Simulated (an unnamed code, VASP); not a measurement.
**Two plane-wave programs on In2O3**

```xyz
10
Lattice="2.7309 1.5767 4.5991 -2.7309 1.5767 4.5991 0.0000 -3.1534 4.5991" Properties=species:S:1:pos:R:3 pbc="T T T"
In    0.0000    0.0000    4.9350
In    0.0000    0.0000    1.9637
In    0.0000    0.0000    8.8623
In    0.0000    0.0000   11.8336
O    -1.1168    1.5767    8.0484
O    -0.8071   -1.7555    8.0484
O     1.9238    0.1788    8.0484
O     1.1168   -1.5767    5.7489
O     0.8071    1.7555    5.7489
O    -1.9238   -0.1788    5.7489
```

Change from the starting cell: strain +0.000 along x and y, -0.040 along z, atoms carried along.

Alike in both runs: task single point; functional LDA; k mesh 6 × 6 × 6; occupations gaussian, width 0.05 eV; no spin polarisation.

|  | VASP | unnamed code |
| --- | --- | --- |
| version | VASP 6.6.1 | unnamed code |
| potentials or method | VASP PAW LDA potentials, release 64 (In_d, O) | scalar-relativistic, plane waves, PAW |
| plane-wave cutoff (eV) | 520 | 420 |
| valence electrons in the cell | 88 | 88 |

The unnamed code gave:

* gap on the k mesh at the Fermi level (eV): 1.50
* least direct gap on the mesh (eV): 1.58
* pressure (GPa): 7.5
* traceless stress, the component that is largest in VASP (GPa): 4.32
* rms of the force components (eV/Å): 0.205

Q: Which values does VASP return?

A: gap on the k mesh at the Fermi level (eV): 1.52; least direct gap on the mesh (eV): 1.60; pressure (GPa): 8.4; traceless stress, the component that is largest in VASP (GPa): 4.21; rms of the force components (eV/Å): 0.210.

LDA's correlation is that of Perdew and Zunger in VASP and of Perdew and Wang (1992) in the unnamed code. Atom by atom the forces differ by 0.005 eV/Å (rms over components).

Run times:

|  | VASP | unnamed code |
| --- | --- | --- |
| wall time | not given | 5.1 s |
| run on | 1 core | 2 threads |
| processor | Intel Xeon Platinum 8488C (Sapphire Rapids) | Arm Neoverse V2 |
| launch command | `mpirun -np 1 vasp_std > vasp.out` | `dft run input.yaml --threads 2 --pin off --max-ram 5120MiB --backend cpu --events-out ev --progress --plain --runs-dir out` |

Each run was timed once on a shared host, so it is rough. A run may also have computed things that aren't shown. The unnamed code was a development build.
